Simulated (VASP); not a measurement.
# Sn (P6/mmm) in VASP: further runs

Runs on Sn. Level: LDA. Tasks: relaxation of cell and atoms.

Program: VASP 6.6.1. These are calculated values, not measurements. Logs are shortened: lines on timing, memory, paths and dates and some standing lists are left out, and cuts for length are marked.

### 1 The cell of the first run

The structure is hexagonal, space group P6/mmm (No. 191). The conventional cell has a = 5.020 Å, b = 5.020 Å, c = 3.112 Å, α = 90.00°, β = 90.00°, γ = 120.00°. Within 4.1 Å of Sn (site symmetry 6/mmm) lie 14 Sn at 3.11 to 3.29 Å. Sn (site symmetry -6m2) has 11 Sn at 2.90 to 3.29 Å within 3.8 Å.

This isn't the form of Sn at room conditions, which is tetragonal (white tin).

### 2 Relaxation of cell and atoms, LDA, target pressure 9 GPa, at which the enthalpy is minimised

The input, INCAR:

```
SYSTEM = Sn
PREC = Accurate
ENCUT = 600
EDIFF = 1E-6
ISMEAR = -1
SIGMA = 0.05
LREAL = .False.
LASPH = .True.
NELM = 60
ALGO = Normal
ISIF = 3
LWAVE = .False.
LCHARG = .False.
GGA = CA
IBRION = 2
NSW = 60
EDIFFG = -0.005
PSTRESS = 90.0
```

The input, KPOINTS:

```
Automatic mesh
0
Gamma
  7 7 10
  0 0 0
```

The input, POSCAR:

```
Sn
1.0
    5.0200030111      0.0000000000      0.0000000000
   -2.5100015055      4.3474501347      0.0000000000
    0.0000000000      0.0000000000      3.1124018668
Sn
3
Direct
    0.0000000000      0.0000000000      0.0000000000
    0.3333333333      0.6666666667      0.5000000000
    0.6666666667      0.3333333333      0.5000000000
```

Potentials or basis: VASP PAW LDA potentials, release 64 (Sn_d).

Run with:

```sh
cat potpaw_LDA.64/Sn_d/POTCAR > POTCAR
mpirun -np 1 vasp_std > vasp.out
```

OUTCAR:

```text
SYSTEM = Sn
   PREC = Accurate
   ENCUT = 600
   EDIFF = 1E-6
   ISMEAR = -1
   LREAL = .False.
   LASPH = .True.
   NELM = 60
   ISIF = 3
   GGA = CA
   IBRION = 2
   NSW = 60
   EDIFFG = -0.005
   PSTRESS = 90.0

 ion  position               nearest neighbor table
   1  0.000  0.000  0.000-   2 3.29   3 3.29   2 3.29   3 3.29   2 3.29   2 3.29   3 3.29   3 3.29
                             3 3.29   3 3.29   2 3.29   2 3.29
   2  0.333  0.667  0.500-   3 2.90   3 2.90   3 2.90   1 3.29   1 3.29   1 3.29   1 3.29   1 3.29
                             1 3.29
   3  0.667  0.333  0.500-   2 2.90   2 2.90   2 2.90   1 3.29   1 3.29   1 3.29   1 3.29   1 3.29
                             1 3.29

  LATTYP: Found a hexagonal cell.
 ALAT       =     5.0200030111
 C/A-ratio  =     0.6200000000

  Lattice vectors:

 A1 = (   5.0200030111,   0.0000000000,   0.0000000000)
 A2 = (  -2.5100015055,   4.3474501347,   0.0000000000)
 A3 = (   0.0000000000,   0.0000000000,   3.1124018668)

Analysis of symmetry for initial positions (statically):
=====================================================================
 Subroutine PRICEL returns:
 Original cell was already a primitive cell.

 Routine SETGRP: Setting up the symmetry group for a
 hexagonal supercell.

 Subroutine GETGRP returns: Found 24 space group operations
 (whereof 24 operations were pure point group operations)
 out of a pool of 24 trial point group operations.

The static configuration has the point symmetry D_6h.

Analysis of symmetry for dynamics (positions and initial velocities):
=====================================================================
 Subroutine PRICEL returns:
 Original cell was already a primitive cell.

 Routine SETGRP: Setting up the symmetry group for a
 hexagonal supercell.

 Subroutine GETGRP returns: Found 24 space group operations
 (whereof 24 operations were pure point group operations)
 out of a pool of 24 trial point group operations.

The dynamic configuration has the point symmetry D_6h.

 Subroutine INISYM returns: Found 24 space group operations
 (whereof 24 operations are pure point group operations),
 and found     1 'primitive' translations

----------------------------------------------------------------------------------------

                                     Primitive cell

  volume of cell :      67.9257

  direct lattice vectors                    reciprocal lattice vectors
     5.020003011  0.000000000  0.000000000     0.199203068  0.115009945  0.000000000
    -2.510001506  4.347450135  0.000000000     0.000000000  0.230019890  0.000000000
     0.000000000  0.000000000  3.112401867     0.000000000  0.000000000  0.321295271

  length of vectors
     5.020003011  5.020003011  3.112401867     0.230019890  0.230019890  0.321295271

  position of ions in fractional coordinates (direct lattice)
     0.000000000  0.000000000  0.000000000
     0.333333333  0.666666667  0.500000000
     0.666666667  0.333333333  0.500000000

  ion indices of the primitive-cell ions
   primitive index   ion index
                 1           1
                 2           2
                 3           3

----------------------------------------------------------------------------------------

 KPOINTS: Automatic mesh

Automatic generation of k-mesh.
 Grid dimensions read from file:
 generate k-points for:    7    7   10

 Generating k-lattice:

  Cartesian coordinates                     Fractional coordinates (reciprocal lattice)
     0.028457581  0.016429992  0.000000000     0.142857143  0.000000000  0.000000000
     0.000000000  0.032859984  0.000000000     0.000000000  0.142857143  0.000000000
     0.000000000  0.000000000  0.032129527     0.000000000  0.000000000  0.100000000

  Length of vectors
     0.032859984  0.032859984  0.032129527

  Shift w.r.t. Gamma in fractional coordinates (k-lattice)
     0.000000000  0.000000000  0.000000000

 Subroutine IBZKPT returns following result:
 ===========================================

 Found     48 irreducible k-points:

 Following reciprocal coordinates:
            Coordinates               Weight
  0.000000  0.000000  0.000000      1.000000
  0.142857  0.000000  0.000000      6.000000
  0.285714  0.000000  0.000000      6.000000
  0.428571  0.000000  0.000000      6.000000
  0.142857  0.142857  0.000000      6.000000
  0.285714  0.142857  0.000000     12.000000
[... 16 lines left out ...]
  0.428571  0.142857  0.200000     12.000000
  0.285714  0.285714  0.200000     12.000000
 [... further k-points ...]
   k-points           NKPTS =     48   k-points in BZ     NKDIM =     48   number of bands    NBANDS=     25
   number of dos      NEDOS =    301   number of ions     NIONS =      3
   total plane-waves  NPLWV =  44800
   dimension x,y,z NGX =    40 NGY =   40 NGZ =   28
   dimension x,y,z NGXF=    80 NGYF=   80 NGZF=   56
   ions per type =               3
   NGX,Y,Z   is equivalent  to a cutoff of  13.25, 13.25, 14.96 a.u.
   NGXF,Y,Z  is equivalent  to a cutoff of  26.49, 26.49, 29.91 a.u.
 SYSTEM =  Sn
   PREC   = accura    normal or accurate (medium, high low for compatibility)
   ISTART =      0    job   : 0-new  1-cont  2-samecut
   ICHARG =      2    charge: 1-file 2-atom 10-const
   ISPIN  =      1    spin polarized calculation?
   LNONCOLLINEAR =      F non collinear calculations
   LSORBIT =      F    spin-orbit coupling
   LASPH  =      T    aspherical Exc in radial PAW
   ENCUT  =  600.0 eV  44.10 Ry    6.64 a.u.  10.03 10.03  6.22*2*pi/ulx,y,z
   NELM   =     60;   NELMIN=  2; NELMDL= -5     # of ELM steps
   EDIFF  = 0.1E-05   stopping-criterion for ELM
   LREAL  =      F    real-space projection
   EDIFFG = -.5E-02   stopping-criterion for IOM
   NSW    =     60    number of steps for IOM
   IBRION =      2    ionic relax: 0-MD 1-quasi-New 2-CG
   NFREE  =      1    steps in history (QN), initial steepest desc. (CG)
   ISIF   =      3    stress and relaxation
   ISYM   =      2    0-nonsym 1-usesym 2-fastsym
   POTIM  = 0.5000    time-step for ionic-motion
   TEBEG  =    0.0;   TEEND  =   0.0 temperature during run
   PSTRESS=   90.0 pullay stress
   NELECT =      42.0000    total number of electrons
   NUPDOWN=      -1.0000    fix difference up-down
   EMIN   =  10.00;   EMAX   =-10.00  energy-range for DOS
   EFERMI =   0.00;   METHOD = LEGACY
   ISMEAR =    -1;   SIGMA  =   0.05  broadening in eV -4-tet -1-fermi 0-gaus
   EFERMI_NEDOS =   21; number of points for ismear=-14 and -15
   IALGO  =     38    algorithm
   IMIX   =      4    mixing-type and parameters
     AMIX     =   0.40;   BMIX     =  1.00
     AMIX_MAG =   1.60;   BMIX_MAG =  1.00
  volume/ion in A,a.u.               =      22.64       152.80
  Fermi-wavevector in a.u.,A,eV,Ry     =   1.394697  2.635595 26.465774  1.945180
  Thomas-Fermi vector in A             =   2.518221
   LORBIT       =      0    0 simple, 1 ext, 2 COOP (PROOUT), +10 PAW based schemes
   GGA     = CA    functional components
   LHFCALC =     F    Hartree Fock is set to
   AEXX    =    0.0000 exact exchange contribution
   IVDW    =     0    specifies the selected vdW correction
   LEPSILON=     F    determine dielectric tensor
   LRPA    =     F    only Hartree local field effects (RPA)
 conjugate gradient relaxation of ions
 non-spin polarized calculation
  energy-cutoff  :      600.00
  volume of cell :       67.93
 maximum number of plane-waves:      2292
   NGX = 21   NGY = 21   NGZ = 13

--------------------------------------- Ionic step        1  -------------------------------------------

 number of electron      41.9999996 magnetization

 Free energy of the ion-electron system (eV)
  ---------------------------------------------------
  ext. energy  EPLUGINS =         0.00000000
  ---------------------------------------------------
  free energy    TOTEN  =       -13.05056150 eV

  energy without entropy =      -13.03828813  energy(sigma->0) =      -13.04442482

------------------------ aborting loop because EDIFF is reached ----------------------------------------

  FORCE on cell =-STRESS in cart. coord.  units (eV):
  Direction    XX          YY          ZZ          XY          YZ          ZX
  --------------------------------------------------------------------------------------
  -------------------------------------------------------------------------------------
  Total        4.7593488      4.7593488      3.4130083      0.0000000      0.0000000     -0.0000000
  in kB      112.2596960    112.2596960     80.5032987      0.0000000      0.0000000     -0.0000000
  external PRESSURE =      11.6742302 kB  Pullay stress =      90.0000000 kB
[... 26 lines left out ...]
--------------------------------------- Ionic step        2  -------------------------------------------

 number of electron      41.9999997 magnetization

 E-fermi :   9.9964     XC(G=0): -11.3658

 val. band max:        9.9598135773   @ k =   0.2857   0.0000   0.0000
 cond. band min:      10.0279769001   @ k =   0.2857   0.1429   0.3000
 fundamental gap:      0.0681633227
 Fermi energy:         9.9964170990

 k-point     1 :       0.0000    0.0000    0.0000
  band No.  band energies     occupation
      1     -11.8365      2.00000
      2     -11.7377      2.00000
      3     -11.6690      2.00000
      4     -11.6690      2.00000
      5     -11.6102      2.00000
      6     -11.6102      2.00000
[... 661 lines left out ...]
     24      12.2752      0.00000
     25      15.2945      0.00000

 [... further k-points ...]

------------------------ aborting loop because EDIFF is reached ----------------------------------------

  FORCE on cell =-STRESS in cart. coord.  units (eV):
  Direction    XX          YY          ZZ          XY          YZ          ZX
  --------------------------------------------------------------------------------------
  -------------------------------------------------------------------------------------
  Total        3.3847121      3.3847121      3.2929195      0.0000000      0.0000000     -0.0000000
  in kB       77.9716097     77.9716097     75.8570381      0.0000000      0.0000000     -0.0000000
  external PRESSURE =     -12.7332475 kB  Pullay stress =      90.0000000 kB
[... 260 lines left out ...]
--------------------------------------- Ionic step        9  -------------------------------------------

 number of electron      41.9999997 magnetization

 Free energy of the ion-electron system (eV)
  ---------------------------------------------------
  ext. energy  EPLUGINS =         0.00000000
  ---------------------------------------------------
  free energy    TOTEN  =       -13.10198876 eV

  energy without entropy =      -13.09007359  energy(sigma->0) =      -13.09603118

 E-fermi :  10.1960     XC(G=0): -11.4341

 val. band max:       10.1572488580   @ k =   0.4286   0.0000   0.2000
 cond. band min:      10.2338759661   @ k =   0.2857   0.1429   0.3000
 fundamental gap:      0.0766271080
 Fermi energy:        10.1959561231

 k-point     1 :       0.0000    0.0000    0.0000
  band No.  band energies     occupation
      1     -11.6664      2.00000
      2     -11.5646      2.00000
      3     -11.4860      2.00000
      4     -11.4860      2.00000
      5     -11.4295      2.00000
      6     -11.4295      2.00000
[... 661 lines left out ...]
     24      12.5033      0.00000
     25      15.5238      0.00000

 [... further k-points ...]

------------------------ aborting loop because EDIFF is reached ----------------------------------------

  FORCE on cell =-STRESS in cart. coord.  units (eV):
  Direction    XX          YY          ZZ          XY          YZ          ZX
  --------------------------------------------------------------------------------------
  -------------------------------------------------------------------------------------
  Total        3.8519441      3.8519441      3.8566566      0.0000000      0.0000000     -0.0000000
  in kB       89.9561644     89.9561644     90.0662175      0.0000000      0.0000000     -0.0000000
  external PRESSURE =      -0.0071512 kB  Pullay stress =      90.0000000 kB
[... 22 lines left out ...]
  energy  without entropy=      -13.0900735938  energy(sigma->0) =      -13.09603118

  enthalpy is  TOTEN    =        -9.2481675890 eV   P V=        3.8538211715

 reached required accuracy - stopping structural energy minimisation
```

Wall time 6.9 min (1 thread of Oxide Virtual Turin-like, shared host); peak memory 0.19 GiB.

What came out:

| Property | Result |
| --- | --- |
| Free energy | -13.1020 eV |
| Relaxed volume | 22.87 Å³/atom |
| Relaxed cell | a = 5.079 Å, b = 5.079 Å, c = 3.071 Å, α = 90.00°, β = 90.00°, γ = 120.00° |
| Space group after relaxing (to 0.1 Å) | P6/mmm (No. 191) |
| Energy change on relaxing (the run minimises the enthalpy) | -17.1 meV/atom |
| Ionic steps | 9 |
| Pressure after relaxing | 9.0 GPa |
| Band gap on the k mesh | zero (bands 21 and 22 overlap by 5.20 eV) |

Step by step:
```tsv
step	energy change (eV)	largest force (eV/Å)	pressure (GPa)	volume (Å³)
1	0.0000	0.0000	10.17	67.93
2	-0.1004	0.0000	7.73	69.55
3	-0.0758	0.0000	8.37	69.08
4	-0.0463	0.0000	9.12	68.51
5	-0.0501	0.0000	9.00	68.58
6	-0.0493	0.0000	9.04	68.57
7	-0.0513	0.0000	8.98	68.60
8	-0.0503	0.0000	9.02	68.59
9	-0.0514	0.0000	9.00	68.61
```

Final structure:
```yaml
crystal:
  lattice:
    - [5.07862, 0.00000, 0.00000]
    - [-2.53931, 4.39821, 0.00000]
    - [0.00000, 0.00000, 3.07141]
  atoms:
    - { symbol: Sn, position: [0.00000, 0.00000, 0.00000] }
    - { symbol: Sn, position: [0.33333, 0.66667, 0.50000] }
    - { symbol: Sn, position: [0.66667, 0.33333, 0.50000] }
```

Levels at points of the mesh, in eV from the Fermi level:
| k point | band 17 | band 18 | band 19 | band 20 | band 21 | band 22 | band 23 | band 24 | band 25 |
| --- | --- | --- | --- | --- | --- | --- | --- | --- | --- |
| (0.00, 0.00, 0.00) | -5.70 | -5.38 | -3.26 | -3.26 | -3.15 | -3.15 | 3.32 | 7.26 | 9.46 |
| (0.00, 0.00, 0.50) | -7.67 | -1.69 | -1.17 | -1.13 | -0.86 | -0.86 | -0.69 | 0.58 | 0.58 |

Caveat: the cell is relaxed towards a set pressure, so the run minimises the enthalpy, not the energy; spin-orbit coupling is left out, which moves the levels of the heavy elements.

### 3 Relaxation of cell and atoms, LDA, target pressure 9 GPa, at which the enthalpy is minimised

This run uses another cell than the first one, of 22.84 Å³/atom.

The input, INCAR:

```
SYSTEM = Sn
  ALGO = Normal
  EDIFF = 1E-7
  EDIFFG = -0.005
  ENCUT = 600
  IBRION = 2
  ISIF = 3
  ISMEAR = -1
  LASPH = .TRUE.
  LCHARG = .FALSE.
  LREAL = .FALSE.
  LWAVE = .FALSE.
  NELM = 100
  NSW = 32
  PREC = Accurate
  PSTRESS = 90.0
  SIGMA = 0.05
```

The input, KPOINTS:

```
k-points
0
G
  7 7 10
  0 0 0
```

The input, POSCAR:

```
Sn
1.0
    5.0756522606      0.0000000000      0.0000000000
   -2.5378261303      4.3956437985      0.0000000000
    0.0000000000      0.0000000000      3.0709696631
Sn
3
Direct
    0.0000000000      0.0000000000      0.0000000000
    0.3333333333      0.6666666667      0.5000000000
    0.6666666667      0.3333333333      0.5000000000
```

Potentials or basis: VASP PAW LDA potentials, release 64 (Sn_d).

Run with:

```sh
cat potpaw_LDA.64/Sn_d/POTCAR > POTCAR
mpirun -np 1 vasp_std > vasp.out
```

OUTCAR:

```text
SYSTEM = Sn
   EDIFF = 1E-7
   EDIFFG = -0.005
   ENCUT = 600
   IBRION = 2
   ISIF = 3
   ISMEAR = -1
   LASPH = .TRUE.
   LREAL = .FALSE.
   NELM = 100
   NSW = 32
   PREC = Accurate
   PSTRESS = 90.0

 ion  position               nearest neighbor table
   1  0.000  0.000  0.000-   2 3.31   3 3.31   2 3.31   3 3.31   3 3.31   3 3.31   2 3.31   2 3.31
                             3 3.31   3 3.31   2 3.31   2 3.31
   2  0.333  0.667  0.500-   3 2.93   3 2.93   3 2.93   1 3.31   1 3.31   1 3.31   1 3.31   1 3.31
                             1 3.31
   3  0.667  0.333  0.500-   2 2.93   2 2.93   2 2.93   1 3.31   1 3.31   1 3.31   1 3.31   1 3.31
                             1 3.31

  LATTYP: Found a hexagonal cell.
 ALAT       =     5.0756522606
 C/A-ratio  =     0.6050394128

  Lattice vectors:

 A1 = (   5.0756522606,   0.0000000000,   0.0000000000)
 A2 = (  -2.5378261303,   4.3956437985,   0.0000000000)
 A3 = (   0.0000000000,   0.0000000000,   3.0709696631)

[... 261 lines left out ...]
  free energy    TOTEN  =       -13.10242164 eV

  energy without entropy =      -13.09051493  energy(sigma->0) =      -13.09646828

 E-fermi :  10.1945     XC(G=0): -11.4337

 val. band max:       10.1548969747   @ k =   0.4286   0.0000   0.2000
 cond. band min:      10.2324083941   @ k =   0.2857   0.1429   0.3000
 fundamental gap:      0.0775114194
 Fermi energy:        10.1944757252

 k-point     1 :       0.0000    0.0000    0.0000
  band No.  band energies     occupation
      1     -11.6671      2.00000
      2     -11.5653      2.00000
      3     -11.4868      2.00000
      4     -11.4868      2.00000
      5     -11.4303      2.00000
      6     -11.4303      2.00000
[... 661 lines left out ...]
     24      12.5013      0.00000
     25      15.5230      0.00000

 [... further k-points ...]

------------------------ aborting loop because EDIFF is reached ----------------------------------------

  FORCE on cell =-STRESS in cart. coord.  units (eV):
  Direction    XX          YY          ZZ          XY          YZ          ZX
  --------------------------------------------------------------------------------------
  -------------------------------------------------------------------------------------
  Total        3.8553479      3.8553479      3.8479529     -0.0000000      0.0000000      0.0000000
  in kB       90.0278362     90.0278362     89.8551526     -0.0000000      0.0000000      0.0000000
  external PRESSURE =      -0.0297250 kB  Pullay stress =      90.0000000 kB
[... 22 lines left out ...]
  energy  without entropy=      -13.0905149261  energy(sigma->0) =      -13.09646828

  enthalpy is  TOTEN    =        -9.2482658245 eV   P V=        3.8541558119

 reached required accuracy - stopping structural energy minimisation
```

OSZICAR:

```text
N       E                     dE             d eps       ncg     rms          rms(c)
DAV:   1     0.372524252481E+03    0.37252E+03   -0.23866E+04  2424   0.305E+03
DAV:   2     0.275859828581E+02   -0.34494E+03   -0.34224E+03  2408   0.575E+02
DAV:   3    -0.117529031784E+02   -0.39339E+02   -0.38830E+02  2822   0.187E+02
DAV:   4    -0.131403920262E+02   -0.13875E+01   -0.13787E+01  2791   0.386E+01
[... 20 lines left out ...]
DAV:   1    -0.131026234722E+02    0.23211E-02   -0.46906E-03  2855   0.109E+00    0.780E-02
DAV:   2    -0.131024607557E+02    0.16272E-03   -0.31672E-04  2886   0.289E-01    0.339E-02
DAV:   3    -0.131024234354E+02    0.37320E-04   -0.11752E-04  3125   0.168E-01    0.506E-03
DAV:   4    -0.131024216995E+02    0.17360E-05   -0.56730E-06  2745   0.277E-02    0.127E-03
DAV:   5    -0.131024216364E+02    0.63061E-07   -0.24166E-07  2036   0.689E-03
   3 F= -.92482658E+01 E0= -.92423125E+01  d E =-.392511E-04
```

It took 3.4 min on 1 thread of Oxide Virtual Turin-like, shared host; peak memory 0.19 GiB.

What came out:

- Free energy: -13.1024 eV
- Relaxed volume: 22.87 Å³/atom
- Relaxed cell: a = 5.079 Å, b = 5.079 Å, c = 3.072 Å, α = 90.00°, β = 90.00°, γ = 120.00°
- Space group after relaxing (to 0.1 Å): P6/mmm (No. 191)
- Energy change on relaxing (the run minimises the enthalpy): -1.8 meV/atom
- Ionic steps: 3
- Pressure after relaxing: 9.0 GPa
- Band gap on the k mesh: zero (bands 21 and 22 overlap by 5.20 eV)

The path:
```tsv
step	energy change (eV)	largest force (eV/Å)	pressure (GPa)	volume (Å³)
1	0.0000	0.0000	9.10	68.52
2	-0.0079	0.0000	8.92	68.66
3	-0.0054	0.0000	9.00	68.61
```

Final structure:
```
Sn
1.0
     5.07858    0.00000    0.00000
    -2.53929    4.39818    0.00000
     0.00000    0.00000    3.07173
Sn
3
Direct
  0.00000 0.00000 0.00000
  0.33333 0.66667 0.50000
  0.66667 0.33333 0.50000
```

Caveat: the cell is relaxed towards a set pressure, so the run minimises the enthalpy, not the energy; spin-orbit coupling is left out, which moves the levels of the heavy elements.

The gap in the log of VASP goes by the Fermi energy; the results here count the filled bands.